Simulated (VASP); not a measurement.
# InAs (F-43m) in VASP: single point with LDA

Aim: the single point of InAs with LDA.

All numbers are computed with VASP 6.6.1; they aren't measurements. Logs are shortened: lines on timing, memory, paths and dates and some standing lists are left out, and cuts for length are marked.

**1. The cell of the first run**

It takes space group F-43m (No. 216, cubic). The conventional cell has a = 6.100 Å, b = 6.100 Å, c = 6.100 Å, α = 90.00°, β = 90.00°, γ = 90.00°. Within 3.5 Å of In (site symmetry -43m) lie 4 As at 2.64 Å. As (site symmetry -43m) has 4 In at 2.64 Å within 3.5 Å.

**2. Single point, LDA**

Contents of INCAR:

```
PREC     = Accurate       # precision mode
ENCUT    = 500            # plane-wave cutoff, eV
EDIFF    = 1E-6           # SCF threshold, eV
ISMEAR   = 0              # smearing method
SIGMA    = 0.1            # smearing width, eV
LREAL    = False          # projectors in reciprocal space
LASPH    = True           # aspherical terms in the spheres
NELM     = 120            # most SCF steps
ALGO     = Normal         # electronic algorithm
ISIF     = 2              # what is computed and relaxed
LWAVE    = False          # write WAVECAR
LCHARG   = False          # write CHGCAR
NBANDS   = 16             # bands
GGA_COMPAT= False
```

Contents of KPOINTS:

```
Automatic mesh
0
Gamma
  6 6 6
```

Contents of POSCAR:

```
InAs
1.0
    0.0000000000      3.0500000000      3.0500000000
    3.0500000000      0.0000000000      3.0500000000
    3.0500000000      3.0500000000      0.0000000000
In As
1 1
Direct
    0.0000000000      0.0000000000      0.0000000000
    0.2500000000      0.2500000000      0.2500000000
```

Potentials or basis: VASP PAW LDA potentials, release 64 (In_d, As).

Launch:

```sh
cat potpaw_LDA.64/In_d/POTCAR potpaw_LDA.64/As/POTCAR > POTCAR
mpirun -np 1 vasp_std > vasp.out
```

OUTCAR:

```text
PREC = Accurate
   ENCUT = 500
   EDIFF = 1E-6
   ISMEAR = 0
   LREAL = False
   LASPH = True
   NELM = 120
   ISIF = 2

 ion  position               nearest neighbor table
   1  0.000  0.000  0.000-   2 2.64   2 2.64   2 2.64   2 2.64
   2  0.250  0.250  0.250-   1 2.64   1 2.64   1 2.64   1 2.64

  LATTYP: Found a face centered cubic cell.
 ALAT       =     6.1000000000

  Lattice vectors:

 A1 = (   0.0000000000,   3.0500000000,   3.0500000000)
 A2 = (   3.0500000000,   0.0000000000,   3.0500000000)
 A3 = (   3.0500000000,   3.0500000000,   0.0000000000)

Analysis of symmetry for initial positions (statically):
=====================================================================
 Subroutine PRICEL returns:
 Original cell was already a primitive cell.

 Routine SETGRP: Setting up the symmetry group for a
 face centered cubic supercell.

 Subroutine GETGRP returns: Found 24 space group operations
 (whereof 24 operations were pure point group operations)
 out of a pool of 48 trial point group operations.

The static configuration has the point symmetry T_d .

Analysis of symmetry for dynamics (positions and initial velocities):
=====================================================================
 Subroutine PRICEL returns:
 Original cell was already a primitive cell.

 Routine SETGRP: Setting up the symmetry group for a
 face centered cubic supercell.

 Subroutine GETGRP returns: Found 24 space group operations
 (whereof 24 operations were pure point group operations)
 out of a pool of 48 trial point group operations.

The dynamic configuration has the point symmetry T_d .

 Subroutine INISYM returns: Found 24 space group operations
 (whereof 24 operations are pure point group operations),
 and found     1 'primitive' translations

----------------------------------------------------------------------------------------

                                     Primitive cell

  volume of cell :      56.7452

  direct lattice vectors                    reciprocal lattice vectors
     0.000000000  3.050000000  3.050000000    -0.163934426  0.163934426  0.163934426
     3.050000000  0.000000000  3.050000000     0.163934426 -0.163934426  0.163934426
     3.050000000  3.050000000  0.000000000     0.163934426  0.163934426 -0.163934426

  length of vectors
     4.313351365  4.313351365  4.313351365     0.283942755  0.283942755  0.283942755

  position of ions in fractional coordinates (direct lattice)
     0.000000000  0.000000000  0.000000000
     0.250000000  0.250000000  0.250000000

  ion indices of the primitive-cell ions
   primitive index   ion index
                 1           1
                 2           2

----------------------------------------------------------------------------------------

 KPOINTS: Automatic mesh

Automatic generation of k-mesh.
 Grid dimensions read from file:
 generate k-points for:    6    6    6

 Generating k-lattice:

  Cartesian coordinates                     Fractional coordinates (reciprocal lattice)
    -0.027322404  0.027322404  0.027322404     0.166666667  0.000000000  0.000000000
     0.027322404 -0.027322404  0.027322404     0.000000000  0.166666667  0.000000000
     0.027322404  0.027322404 -0.027322404     0.000000000  0.000000000  0.166666667

  Length of vectors
     0.047323793  0.047323793  0.047323793

  Shift w.r.t. Gamma in fractional coordinates (k-lattice)
     0.000000000  0.000000000  0.000000000

 Subroutine IBZKPT returns following result:
 ===========================================

 Found     16 irreducible k-points:

 Following reciprocal coordinates:
            Coordinates               Weight
  0.000000  0.000000  0.000000      1.000000
  0.166667  0.000000  0.000000      8.000000
  0.333333  0.000000  0.000000      8.000000
  0.500000  0.000000  0.000000      4.000000
  0.166667  0.166667  0.000000      6.000000
  0.333333  0.166667  0.000000     24.000000
[... 8 lines left out ...]
 -0.333333  0.333333  0.166667     24.000000
 -0.333333  0.500000  0.166667     12.000000
   k-points           NKPTS =     16   k-points in BZ     NKDIM =     16   number of bands    NBANDS=     16
   number of dos      NEDOS =    301   number of ions     NIONS =      2
   total plane-waves  NPLWV =  32768
   dimension x,y,z NGX =    32 NGY =   32 NGZ =   32
   dimension x,y,z NGXF=    64 NGYF=   64 NGZF=   64
   ions per type =               1   1
   NGX,Y,Z   is equivalent  to a cutoff of  12.33, 12.33, 12.33 a.u.
   NGXF,Y,Z  is equivalent  to a cutoff of  24.67, 24.67, 24.67 a.u.
 SYSTEM =  unknown system
   PREC   = accura    normal or accurate (medium, high low for compatibility)
   ISTART =      0    job   : 0-new  1-cont  2-samecut
   ICHARG =      2    charge: 1-file 2-atom 10-const
   ISPIN  =      1    spin polarized calculation?
   LNONCOLLINEAR =      F non collinear calculations
   LSORBIT =      F    spin-orbit coupling
   LASPH  =      T    aspherical Exc in radial PAW
   ENCUT  =  500.0 eV  36.75 Ry    6.06 a.u.   7.86  7.86  7.86*2*pi/ulx,y,z
   NELM   =    120;   NELMIN=  2; NELMDL= -5     # of ELM steps
   EDIFF  = 0.1E-05   stopping-criterion for ELM
   LREAL  =      F    real-space projection
   EDIFFG = 0.1E-04   stopping-criterion for IOM
   NSW    =      0    number of steps for IOM
   IBRION =     -1    ionic relax: 0-MD 1-quasi-New 2-CG
   NFREE  =      0    steps in history (QN), initial steepest desc. (CG)
   ISIF   =      2    stress and relaxation
   ISYM   =      2    0-nonsym 1-usesym 2-fastsym
   POTIM  = 0.5000    time-step for ionic-motion
   TEBEG  =    0.0;   TEEND  =   0.0 temperature during run
   PSTRESS=    0.0 pullay stress
   NELECT =      18.0000    total number of electrons
   NUPDOWN=      -1.0000    fix difference up-down
   EMIN   =  10.00;   EMAX   =-10.00  energy-range for DOS
   EFERMI =   0.00;   METHOD = LEGACY
   ISMEAR =     0;   SIGMA  =   0.10  broadening in eV -4-tet -1-fermi 0-gaus
   EFERMI_NEDOS =   21; number of points for ismear=-14 and -15
   IALGO  =     38    algorithm
   IMIX   =      4    mixing-type and parameters
     AMIX     =   0.40;   BMIX     =  1.00
     AMIX_MAG =   1.60;   BMIX_MAG =  1.00
  volume/ion in A,a.u.               =      28.37       191.47
  Fermi-wavevector in a.u.,A,eV,Ry     =   1.116493  2.109865 16.960419  1.246556
  Thomas-Fermi vector in A             =   2.253107
   LORBIT       =      0    0 simple, 1 ext, 2 COOP (PROOUT), +10 PAW based schemes
   GGA     = CA    functional components
   LHFCALC =     F    Hartree Fock is set to
   AEXX    =    0.0000 exact exchange contribution
   IVDW    =     0    specifies the selected vdW correction
   LEPSILON=     F    determine dielectric tensor
   LRPA    =     F    only Hartree local field effects (RPA)
 non-spin polarized calculation
 Gauss-broadening in eV      SIGMA  =   0.10
  energy-cutoff  :      500.00
  volume of cell :       56.75
 maximum number of plane-waves:      1459
   NGX = 15   NGY = 15   NGZ = 15

 number of electron      17.9999994 magnetization

 Free energy of the ion-electron system (eV)
  ---------------------------------------------------
  ext. energy  EPLUGINS =         0.00000000
  ---------------------------------------------------
  free energy    TOTEN  =        -8.99941918 eV

  energy without entropy =       -8.99870496  energy(sigma->0) =       -8.99906207

 E-fermi :   4.1112     XC(G=0):  -9.2990

 val. band max:        4.0807382818   @ k =   0.0000   0.0000   0.0000
 cond. band min:       4.8271082555   @ k =   0.5000   0.0000   0.0000
 fundamental gap:      0.7463699737
 Fermi energy:         4.1111961776

 k-point     1 :       0.0000    0.0000    0.0000
  band No.  band energies     occupation
      1     -10.2314      2.00000
      2     -10.2314      2.00000
      3     -10.2314      2.00000
      4     -10.1138      2.00000
      5     -10.1138      2.00000
      6      -7.6678      2.00000
[... 8 lines left out ...]
     15      13.7231      0.00000
     16      13.7231      0.00000

 k-point     2 :       0.1667    0.0000    0.0000
  band No.  band energies     occupation
      1     -10.2626      2.00000
      2     -10.2223      2.00000
      3     -10.2223      2.00000
      4     -10.1138      2.00000
      5     -10.1138      2.00000
      6      -7.3970      2.00000
[... 8 lines left out ...]
     15      12.6090      0.00000
     16      12.6090      0.00000

 k-point     3 :       0.3333    0.0000    0.0000
  band No.  band energies     occupation
      1     -10.3197      2.00000
      2     -10.2075      2.00000
      3     -10.2075      2.00000
      4     -10.1103      2.00000
      5     -10.1103      2.00000
      6      -6.7258      2.00000
[... 8 lines left out ...]
     15      13.0569      0.00000
     16      13.0569      0.00000

 k-point     4 :       0.5000    0.0000    0.0000
  band No.  band energies     occupation
      1     -10.3462      2.00000
      2     -10.2021      2.00000
      3     -10.2021      2.00000
      4     -10.1064      2.00000
      5     -10.1064      2.00000
      6      -6.2666      2.00000
[... 8 lines left out ...]
     15      14.6729      0.00000
     16      14.6729      0.00000
[... 172 lines left out ...]
 k-point    14 :       0.5000    0.3333    0.1667
  band No.  band energies     occupation
      1     -10.3586      2.00000
      2     -10.1907      2.00000
      3     -10.1790      2.00000
      4     -10.1278      2.00000
      5     -10.1032      2.00000
      6      -6.2181      2.00000
[... 8 lines left out ...]
     15      14.4542      0.00000
     16      15.7843      0.00000

 k-point    15 :      -0.3333    0.3333    0.1667
  band No.  band energies     occupation
      1     -10.3703      2.00000
      2     -10.1904      2.00000
      3     -10.1713      2.00000
      4     -10.1241      2.00000
      5     -10.1067      2.00000
      6      -5.8668      2.00000
[... 8 lines left out ...]
     15      14.7042      0.00000
     16      15.6654      0.00000

 k-point    16 :      -0.3333    0.5000    0.1667
  band No.  band energies     occupation
      1     -10.3858      2.00000
      2     -10.1779      2.00000
      3     -10.1613      2.00000
      4     -10.1343      2.00000
      5     -10.1012      2.00000
      6      -5.7148      2.00000
[... 8 lines left out ...]
     15      15.5177      0.00000
     16      15.6883      0.00000

------------------------ aborting loop because EDIFF is reached ----------------------------------------

  FORCE on cell =-STRESS in cart. coord.  units (eV):
  Direction    XX          YY          ZZ          XY          YZ          ZX
  --------------------------------------------------------------------------------------
  -------------------------------------------------------------------------------------
  Total       -0.6482876     -0.6482876     -0.6482876      0.0000000     -0.0000000      0.0000000
  in kB      -18.3041177    -18.3041177    -18.3041177      0.0000000     -0.0000000      0.0000000
  external PRESSURE =     -18.3041177 kB  Pullay stress =       0.0000000 kB

 VOLUME and BASIS-vectors are now :
 -----------------------------------------------------------------------------
  energy-cutoff  :      500.00
  volume of cell :       56.75
      direct lattice vectors                 reciprocal lattice vectors
     0.000000000  3.050000000  3.050000000    -0.163934426  0.163934426  0.163934426
     3.050000000  0.000000000  3.050000000     0.163934426 -0.163934426  0.163934426
     3.050000000  3.050000000  0.000000000     0.163934426  0.163934426 -0.163934426

 POSITION                                       TOTAL-FORCE (eV/Angst)
 -----------------------------------------------------------------------------------
      0.00000      0.00000      0.00000         0.000000      0.000000      0.000000
      1.52500      1.52500      1.52500        -0.000000     -0.000000     -0.000000
 -----------------------------------------------------------------------------------
    total drift:                               -0.000000     -0.000000     -0.000000

  FREE ENERGIE OF THE ION-ELECTRON SYSTEM (eV)
  ---------------------------------------------------
  free  energy   TOTEN  =        -8.9994191808 eV

  energy  without entropy=       -8.9987049564  energy(sigma->0) =       -8.99906207
```

Wall time 11 s (1 thread of Intel Xeon 8481C, shared host); peak memory 0.16 GiB.

What came out:

| Property | Result |
| --- | --- |
| Free energy | -8.9994 eV |
| Pressure | -1.8 GPa |
| Band gap on the k mesh | zero (filled and empty bands touch) |

Caveat: semilocal functionals underestimate gaps, and a narrow one can read as zero; spin-orbit coupling is left out, which moves the levels of the heavy elements.

The gap in the log of VASP goes by the Fermi energy; the results here count the filled bands.